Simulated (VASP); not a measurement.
Crystal: MgSi2N.

```xyz
4
Lattice="2.1353 1.2328 3.8693 -2.1353 1.2328 3.8693 0.0000 -2.4656 3.8693" Properties=species:S:1:pos:R:3 pbc="T T T"
Mg    0.0000    0.0000    5.8040
Si    0.0000    0.0000    3.8433
Si    0.0000    0.0000    7.7647
N     0.0000    0.0000    0.0000
```

The cell was generated, and may not be a known phase.

- Program: VASP 6.6.1
- Task: relaxation of cell and atoms
- Functional: PBE
- Potentials or basis: VASP PAW PBE potentials, release 64 (Mg_sv, Si, N)
- Cutoff: 840 eV
- k mesh: 6 × 6 × 6
- Occupations: gaussian, width 0.1 eV
- Spin: no spin polarisation

At the start: pressure 23.5 GPa; volume 15.28 Å³/atom.

Task: Where does the relaxation end?

Result: Over 19 steps the energy falls by 1381.1 meV/atom and the volume is 15.10 Å³/atom (-1.1 %); space group R-3m (No. 166, to 0.1 Å) before and after.

Step by step:
```tsv
step	energy change (eV)	largest force (eV/Å)	pressure (GPa)	volume (Å³)
1	0.0000	9.2707	23.45	61.11
2	-4.5152	0.1092	-13.43	78.31
3	-4.6227	0.3754	-8.88	71.13
4	-4.6383	0.2581	-9.85	72.19
5	-5.1887	0.8569	-2.23	62.68
6	-5.2265	1.0640	1.16	60.36
7	-5.2272	1.1036	1.85	59.95
8	-5.3383	0.7181	1.92	59.27
9	-5.4466	0.2918	2.58	58.14
10	-5.1852	1.3547	6.34	55.73
11	-5.4576	0.2383	2.89	57.62
12	-5.4600	0.0766	2.71	57.78
13	-5.4924	0.2831	-1.13	60.51
14	-5.4924	0.2819	-1.10	60.50
15	-5.5203	0.1341	-0.88	60.83
16	-5.5231	0.0748	-0.78	60.94
17	-5.5231	0.0682	-0.78	60.95
18	-5.5234	0.0321	0.74	59.94
19	-5.5246	0.0158	0.02	60.41
```

Final structure:
```yaml
crystal:
  lattice:
    - [1.80271, 1.04079, 5.36638]
    - [-1.80271, 1.04079, 5.36638]
    - [0.00000, -2.08159, 5.36638]
  atoms:
    - { symbol: Mg, position: [0.50000, 0.50000, 0.50000] }
    - { symbol: Si, position: [0.28836, 0.28836, 0.28836] }
    - { symbol: Si, position: [0.71164, 0.71164, 0.71164] }
    - { symbol: N, position: [0.00000, 0.00000, 0.00000] }
```

Caveat: a cell axis changed by over 15 % at a fixed basis, so the end point is rough; an odd number of electrons without spin polarisation forces a metal; a magnetic or distorted state may lie lower.

Run time: the PBE cell relaxation behind this (4 atoms in its input) took 11 min on one MPI rank of Intel Xeon 6975P-C (Granite Rapids). The command was `mpirun -np 1 vasp_std > vasp.out`. The host was shared, so the time is rough.
